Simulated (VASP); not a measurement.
# Si8O15 (a cell with a defect) in VASP: single point with PBE+D3(BJ)

Aim: the single point of Si8O15 (a cell with a defect) with PBE+D3(BJ).

Everything below comes from runs of VASP 6.6.1. Logs are shortened: lines on timing, memory, paths and dates and some standing lists are left out, and cuts for length are marked.

### 1 The cell of the first run

The cell holds a defect, 23 atoms: a = 5.846 Å, b = 5.846 Å, c = 5.303 Å, α = 90.00°, β = 90.00°, γ = 90.00°.

### 2 Single point, PBE+D3(BJ)

INCAR reads:

```
PREC = Accurate
ENCUT = 520
EDIFF = 1E-6
ISMEAR = -1
SIGMA = 0.05
LREAL = False
LASPH = True
NELM = 120
ALGO = Normal
ISIF = 2
LWAVE = False
LCHARG = False
GGA = PE
IVDW = 12
NELECT = 124.0
NBANDS = 78
GGA_COMPAT = False
```

KPOINTS reads:

```
regular mesh
0
Gamma
  2 2 2
```

POSCAR reads:

```
Si8O15
1.0
   -4.1337000000     -4.1337000000      0.0000000000
    4.1337000000     -4.1337000000      0.0000000000
    0.0000000000      0.0000000000      5.3034000000
Si O
8 15
Direct
    0.5001649854      0.4988806638     -0.0055737829
    0.0001683722      0.4385843191      0.2500761775
    0.5001643806      0.4988728016      0.5059507109
    0.0001617195      0.5095332269      0.7501406645
    0.0001700656      0.0263901589     -0.0045678244
    0.5001686141     -0.0038040980      0.2502370178
    0.0001652273      0.0262687181      0.5051189803
    0.5001593004     -0.0017293224      0.7502413546
    0.2071240051      0.5031287950     -0.0207576272
    0.0001233762     -0.1106086557      0.2502609647
    0.7932098362      0.5031793551     -0.0207425425
    0.2071305368      0.5031169412      0.5210800618
    0.0001330527      0.2051757505      0.7501896896
    0.7932024578      0.5031676222      0.5210659200
    0.0001775649      0.8145847546      0.7502824603
    0.6914009241     -0.0009410456     -0.0032119018
    0.5001438179      0.6930675908      0.2501934608
    0.3089057019     -0.0009162494     -0.0032045480
    0.5001785325      0.3031192394      0.2501955349
    0.6914009241     -0.0009611244      0.5037038504
    0.5001455113      0.6995102451      0.7501993061
    0.3089061857     -0.0009348767      0.5036951767
    0.5001884510      0.2969107579      0.7502047743
```

Potentials or basis: VASP PAW PBE potentials, release 64 (Si, O).

Command:

```bash
$ cat potpaw_PBE.64/Si/POTCAR potpaw_PBE.64/O/POTCAR > POTCAR
$ mpirun -np 1 vasp_std > vasp.out
```

OUTCAR:

```text
PREC = Accurate
   ENCUT = 520
   EDIFF = 1E-6
   ISMEAR = -1
   LREAL = False
   LASPH = True
   NELM = 120
   ISIF = 2
   GGA = PE
   IVDW = 12
   NELECT = 124.0
 IVDW          = 12

 ion  position               nearest neighbor table
   1  0.500  0.499  0.994-   9 1.72  11 1.72  21 1.75  23 1.75  17 1.77  19 1.77   3 2.59   3 2.71

   2  0.000  0.439  0.250-   9 1.92  11 1.92  12 1.92  14 1.92   4 2.68   4 2.68   5 2.76   7 2.76

   3  0.500  0.499  0.506-  12 1.72  14 1.72  21 1.75  23 1.75  17 1.77  19 1.77   1 2.59   1 2.71

   4  0.000  0.510  0.750-  12 1.71  14 1.71   9 1.72  11 1.72  13 1.78  15 1.78   2 2.68   2 2.68
                             5 3.11   7 3.11
   5  0.000  0.026  0.995-  10 1.57  13 1.67  15 1.80  18 1.81  16 1.81   7 2.60   7 2.70   2 2.76
                             4 3.11
   6  0.500  0.996  0.250-  16 1.75  20 1.75  18 1.75  22 1.75  17 1.77  19 1.79   8 2.65   8 2.65

   7  0.000  0.026  0.505-  10 1.57  13 1.67  15 1.79  22 1.81  20 1.81   5 2.60   5 2.70   2 2.76
                             4 3.11
   8  0.500  0.998  0.750-  20 1.72  16 1.72  22 1.72  18 1.72  23 1.75  21 1.75   6 2.65   6 2.65

   9  0.207  0.503  0.979-   4 1.72   1 1.72   2 1.92
  10  0.000  0.889  0.250-   7 1.57   5 1.57
  11  0.793  0.503  0.979-   4 1.72   1 1.72   2 1.92
  12  0.207  0.503  0.521-   4 1.71   3 1.72   2 1.92
  13  0.000  0.205  0.750-   7 1.67   5 1.67   4 1.78
  14  0.793  0.503  0.521-   4 1.71   3 1.72   2 1.92
  15  0.000  0.815  0.750-   4 1.78   7 1.79   5 1.80
  16  0.691  0.999  0.997-   8 1.72   6 1.75   5 1.81
  17  0.500  0.693  0.250-   3 1.77   1 1.77   6 1.77
  18  0.309  0.999  0.997-   8 1.72   6 1.75   5 1.81
  19  0.500  0.303  0.250-   3 1.77   1 1.77   6 1.79
  20  0.691  0.999  0.504-   8 1.72   6 1.75   7 1.81
  21  0.500  0.700  0.750-   8 1.75   1 1.75   3 1.75
  22  0.309  0.999  0.504-   8 1.72   6 1.75   7 1.81
  23  0.500  0.297  0.750-   8 1.75   1 1.75   3 1.75

  LATTYP: Found a simple tetragonal cell.
 ALAT       =     5.8459346028
 C/A-ratio  =     0.9071945481

  Lattice vectors:

 A1 = (  -4.1337000000,  -4.1337000000,   0.0000000000)
 A2 = (   4.1337000000,  -4.1337000000,   0.0000000000)
 A3 = (   0.0000000000,   0.0000000000,   5.3034000000)

Analysis of symmetry for initial positions (statically):
=====================================================================
 Subroutine PRICEL returns:
 Original cell was already a primitive cell.

 Routine SETGRP: Setting up the symmetry group for a
 simple tetragonal supercell.

 Subroutine GETGRP returns: Found  1 space group operations
 (whereof  1 operations were pure point group operations)
 out of a pool of 16 trial point group operations.

The static configuration has the point symmetry C_1 .

Analysis of symmetry for dynamics (positions and initial velocities):
=====================================================================
 Subroutine PRICEL returns:
 Original cell was already a primitive cell.

 Routine SETGRP: Setting up the symmetry group for a
 simple tetragonal supercell.

 Subroutine GETGRP returns: Found  1 space group operations
 (whereof  1 operations were pure point group operations)
 out of a pool of 16 trial point group operations.

The dynamic configuration has the point symmetry C_1 .

 Subroutine INISYM returns: Found  1 space group operations
 (whereof  1 operations are pure point group operations),
 and found     1 'primitive' translations

----------------------------------------------------------------------------------------

                                     Primitive cell

  volume of cell :     181.2434

  direct lattice vectors                    reciprocal lattice vectors
    -4.133700000 -4.133700000  0.000000000    -0.120957012 -0.120957012  0.000000000
     4.133700000 -4.133700000  0.000000000     0.120957012 -0.120957012  0.000000000
     0.000000000  0.000000000  5.303400000     0.000000000  0.000000000  0.188558283

  length of vectors
     5.845934603  5.845934603  5.303400000     0.171059047  0.171059047  0.188558283

  position of ions in fractional coordinates (direct lattice)
     0.500164985  0.498880664  0.994426217
     0.000168372  0.438584319  0.250076177
     0.500164381  0.498872802  0.505950711
     0.000161719  0.509533227  0.750140665
     0.000170066  0.026390159  0.995432176
     0.500168614  0.996195902  0.250237018
[... 15 lines left out ...]
     0.308906186  0.999065123  0.503695177
     0.500188451  0.296910758  0.750204774

  ion indices of the primitive-cell ions
   primitive index   ion index
                 1           1
                 2           2
                 3           3
                 4           4
                 5           5
                 6           6
[... 15 lines left out ...]
                22          22
                23          23

----------------------------------------------------------------------------------------

 KPOINTS: regular mesh

Automatic generation of k-mesh.
 Grid dimensions read from file:
 generate k-points for:    2    2    2

 Generating k-lattice:

  Cartesian coordinates                     Fractional coordinates (reciprocal lattice)
    -0.060478506 -0.060478506  0.000000000     0.500000000  0.000000000  0.000000000
     0.060478506 -0.060478506  0.000000000     0.000000000  0.500000000  0.000000000
     0.000000000  0.000000000  0.094279142     0.000000000  0.000000000  0.500000000

  Length of vectors
     0.085529523  0.085529523  0.094279142

  Shift w.r.t. Gamma in fractional coordinates (k-lattice)
     0.000000000  0.000000000  0.000000000

 Subroutine IBZKPT returns following result:
 ===========================================

 Found      8 irreducible k-points:

 Following reciprocal coordinates:
            Coordinates               Weight
  0.000000  0.000000  0.000000      1.000000
  0.500000  0.000000  0.000000      1.000000
  0.000000  0.500000  0.000000      1.000000
  0.500000  0.500000  0.000000      1.000000
  0.000000  0.000000  0.500000      1.000000
  0.500000  0.000000  0.500000      1.000000
  0.000000  0.500000  0.500000      1.000000
  0.500000  0.500000  0.500000      1.000000
   k-points           NKPTS =      8   k-points in BZ     NKDIM =      8   number of bands    NBANDS=     78
   number of dos      NEDOS =    301   number of ions     NIONS =     23
   total plane-waves  NPLWV =  92160
   dimension x,y,z NGX =    48 NGY =   48 NGZ =   40
   dimension x,y,z NGXF=    96 NGYF=   96 NGZF=   80
   ions per type =               8  15
   NGX,Y,Z   is equivalent  to a cutoff of  13.65, 13.65, 12.54 a.u.
   NGXF,Y,Z  is equivalent  to a cutoff of  27.30, 27.30, 25.08 a.u.
 SYSTEM =  unknown system
   PREC   = accura    normal or accurate (medium, high low for compatibility)
   ISTART =      0    job   : 0-new  1-cont  2-samecut
   ICHARG =      2    charge: 1-file 2-atom 10-const
   ISPIN  =      1    spin polarized calculation?
   LNONCOLLINEAR =      F non collinear calculations
   LSORBIT =      F    spin-orbit coupling
   LASPH  =      T    aspherical Exc in radial PAW
   ENCUT  =  520.0 eV  38.22 Ry    6.18 a.u.  10.87 10.87  9.86*2*pi/ulx,y,z
   NELM   =    120;   NELMIN=  2; NELMDL= -5     # of ELM steps
   EDIFF  = 0.1E-05   stopping-criterion for ELM
   LREAL  =      F    real-space projection
   EDIFFG = 0.1E-04   stopping-criterion for IOM
   NSW    =      0    number of steps for IOM
   IBRION =     -1    ionic relax: 0-MD 1-quasi-New 2-CG
   NFREE  =      0    steps in history (QN), initial steepest desc. (CG)
   ISIF   =      2    stress and relaxation
   ISYM   =      2    0-nonsym 1-usesym 2-fastsym
   POTIM  = 0.5000    time-step for ionic-motion
   TEBEG  =    0.0;   TEEND  =   0.0 temperature during run
   PSTRESS=    0.0 pullay stress
   NELECT =     124.0000    total number of electrons
   NUPDOWN=      -1.0000    fix difference up-down
   EMIN   =  10.00;   EMAX   =-10.00  energy-range for DOS
   EFERMI =   0.00;   METHOD = LEGACY
   ISMEAR =    -1;   SIGMA  =   0.05  broadening in eV -4-tet -1-fermi 0-gaus
   EFERMI_NEDOS =   21; number of points for ismear=-14 and -15
   IALGO  =     38    algorithm
   IMIX   =      4    mixing-type and parameters
     AMIX     =   0.40;   BMIX     =  1.00
     AMIX_MAG =   1.60;   BMIX_MAG =  1.00
  volume/ion in A,a.u.               =       7.88        53.18
  Fermi-wavevector in a.u.,A,eV,Ry     =   1.442540  2.726006 28.312671  2.080923
  Thomas-Fermi vector in A             =   2.561049
   LORBIT       =      0    0 simple, 1 ext, 2 COOP (PROOUT), +10 PAW based schemes
   GGA     = PE    functional components
   LHFCALC =     F    Hartree Fock is set to
   AEXX    =    0.0000 exact exchange contribution
   IVDW    =    12    specifies the selected vdW correction
   LEPSILON=     F    determine dielectric tensor
   LRPA    =     F    only Hartree local field effects (RPA)
 non-spin polarized calculation
  energy-cutoff  :      520.00
  volume of cell :      181.24
 maximum number of plane-waves:      4912
 NGX is ok and might be reduce to    48

 number of electron     123.9999978 magnetization

 Free energy of the ion-electron system (eV)
  ---------------------------------------------------
  ext. energy  EPLUGINS =         0.00000000
  ---------------------------------------------------
  free energy    TOTEN  =      -145.53542892 eV

  energy without entropy =     -145.50414785  energy(sigma->0) =     -145.51978839

 E-fermi :  13.9523     XC(G=0): -12.3416

 val. band max:       13.9520301154   @ k =   0.5000   0.5000   0.5000
 cond. band min:      13.9703078086   @ k =   0.5000   0.0000   0.0000
 fundamental gap:      0.0182776932
 Fermi energy:        13.9522868691

 k-point     1 :       0.0000    0.0000    0.0000
  band No.  band energies     occupation
      1     -14.7610      2.00000
      2     -12.9502      2.00000
      3     -12.7646      2.00000
      4     -12.0878      2.00000
      5     -12.0221      2.00000
      6     -11.5985      2.00000
[... 66 lines left out ...]
     73      17.8411      0.00000
     74      18.7131      0.00000
[... 537 lines left out ...]
     73      18.8958      0.00000
     74      18.9033      0.00000
 [bands above 74 left out]

------------------------ aborting loop because EDIFF is reached ----------------------------------------

 Edisp (eV)   -5.63951

 E8    (eV) :    -1.9543

  FORCE on cell =-STRESS in cart. coord.  units (eV):
  Direction    XX          YY          ZZ          XY          YZ          ZX
  --------------------------------------------------------------------------------------
  -------------------------------------------------------------------------------------
  Total      54.66961    54.67767    75.83883     3.77167    -0.00111     0.00139
  in kB     483.27497   483.34616   670.40910    33.34126    -0.00979     0.01228
  external pressure =      545.68 kB  Pullay stress =        0.00 kB

 VOLUME and BASIS-vectors are now :
 -----------------------------------------------------------------------------
  energy-cutoff  :      520.00
  volume of cell :      181.24
      direct lattice vectors                 reciprocal lattice vectors
    -4.133700000 -4.133700000  0.000000000    -0.120957012 -0.120957012  0.000000000
     4.133700000 -4.133700000  0.000000000     0.120957012 -0.120957012  0.000000000
     0.000000000  0.000000000  5.303400000     0.000000000  0.000000000  0.188558283

 POSITION                                       TOTAL-FORCE (eV/Angst)
 -----------------------------------------------------------------------------------
     -0.00531     -4.12976      5.27384         0.124217     -0.124589      0.184394
      1.81228     -1.81367      1.32625        -2.128204      2.128842      0.001288
     -0.00534     -4.12972      2.68326         0.124567     -0.125001     -0.183123
      2.10559     -2.10693      3.97830         0.458362     -0.458257     -0.001411
      0.10839     -0.10979      5.27918         1.108829     -1.106896      0.857962
      2.05043     -6.18552      1.32711         0.004251     -0.003414      0.000154
[... 15 lines left out ...]
      2.85291     -5.40676      2.67130         0.048752     -0.177381     -0.165906
     -0.84029     -3.29497      3.97864         0.138140     -0.137580      0.000086
 -----------------------------------------------------------------------------------
    total drift:                               -0.000284      0.000166      0.000180

  FREE ENERGIE OF THE ION-ELECTRON SYSTEM (eV)
  ---------------------------------------------------
  free  energy   TOTEN  =      -151.1749349441 eV

  energy  without entropy=     -151.1436538677  energy(sigma->0) =     -151.15929441
```

Wall time 3.4 min (1 thread of Intel Xeon 8481C, shared host); peak memory 0.32 GiB.

Results:

```
Free energy                : -151.1749 eV
Largest force              : 5.184 eV/Å
Dispersion energy per atom : -0.245 eV
```

Forces in eV/Å, atoms in the order of the input:
```
Si   0.124 -0.125  0.184
Si  -2.128  2.129  0.001
Si   0.125 -0.125 -0.183
Si   0.458 -0.458 -0.001
Si   1.109 -1.107  0.858
Si   0.004 -0.003  0.000
Si   1.109 -1.107 -0.854
Si   0.068 -0.067  0.000
O    0.348 -0.125  0.338
O   -3.667  3.664 -0.006
O    0.125 -0.347  0.337
O    0.348 -0.128 -0.333
O    0.466 -0.467 -0.001
O    0.128 -0.348 -0.333
O    0.533 -0.533 -0.004
O    0.176 -0.049  0.163
O    0.031 -0.032  0.000
O    0.048 -0.177  0.163
O    0.161 -0.161  0.001
O    0.177 -0.050 -0.166
O    0.068 -0.069  0.001
O    0.049 -0.177 -0.166
O    0.138 -0.138  0.000
```

Levels at points of the mesh, in eV from the Fermi level:
```tsv
k point	band 59	band 60	band 61	band 62	band 63	band 64	band 65	band 66
(0.00, 0.00, 0.00)	-6.56	-5.88	-5.02	-0.07	0.50	0.66	1.11	1.89
(0.50, 0.00, 0.00)	-6.98	-6.64	-4.51	0.02	0.81	0.83	1.29	2.07
(0.00, 0.50, 0.00)	-6.60	-6.33	-4.76	-0.87	0.43	1.27	1.76	1.85
(0.50, 0.50, 0.00)	-7.05	-6.74	-4.63	-0.67	0.90	1.23	2.06	2.26
(0.00, 0.00, 0.50)	-6.46	-6.45	-4.14	-1.21	0.75	2.04	2.10	2.36
(0.50, 0.00, 0.50)	-6.95	-6.69	-4.27	-0.75	0.85	1.79	2.20	2.70
(0.00, 0.50, 0.50)	-6.51	-6.42	-4.23	-1.17	0.04	2.29	2.42	2.63
(0.50, 0.50, 0.50)	-7.10	-6.92	-4.18	-0.88	0.00	1.62	3.39	3.56
```

Caveat: the k points lie up to 0.59 Å⁻¹ apart; the cell carries a net charge on a neutralising background, which shifts energy and pressure; the cell is charged against a uniform background, so pressure and absolute levels hang on convention.
